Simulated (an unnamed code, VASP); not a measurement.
## SiGe in VASP and in the unnamed code

```
CELL_PARAMETERS angstrom
3.92065 0.00000 0.00000
-1.96033 3.39538 0.00000
0.00000 0.00000 18.67602
ATOMIC_POSITIONS crystal
Si 0.33333 0.66667 0.27244
Si 0.00000 0.50000 0.52881
Ge 0.66667 0.33333 0.24095
Ge 0.33333 0.16667 0.49732
```

Alike in both runs: task single point; functional PBE; dispersion D3(BJ); k mesh 9 × 9 × 1; occupations gaussian, width 0.1 eV; no spin polarisation.

```csv
,VASP,unnamed code
version,VASP 6.6.1,unnamed code
potentials or method,"VASP PAW PBE potentials, release 64 (Si, Ge_d), cutoff 410 eV","scalar-relativistic, plane waves, PAW"
valence electrons in the cell,36,36
```

|  | VASP | unnamed code | unnamed code less VASP |
| --- | --- | --- | --- |
| gap on the k mesh at the Fermi level (eV) | 0.35 | 0.35 | 0.000 |
| least direct gap on the mesh (eV) | 0.35 | 0.35 | 0.000 |
| rms of the force components (eV/Å) | 0.045 | 0.047 | +0.0015 |

Time and hardware:

- unnamed code: 20 s of wall time on 1 thread of an Arm Neoverse N1, started by `dft run input.yaml --threads 1 --pin off --max-ram 3072MiB --backend cpu --events-out ev --progress --plain --runs-dir out`.

Each time is that of a single run on a shared host, so it is rough. A time includes anything else that the run computed. The unnamed code was a development build.
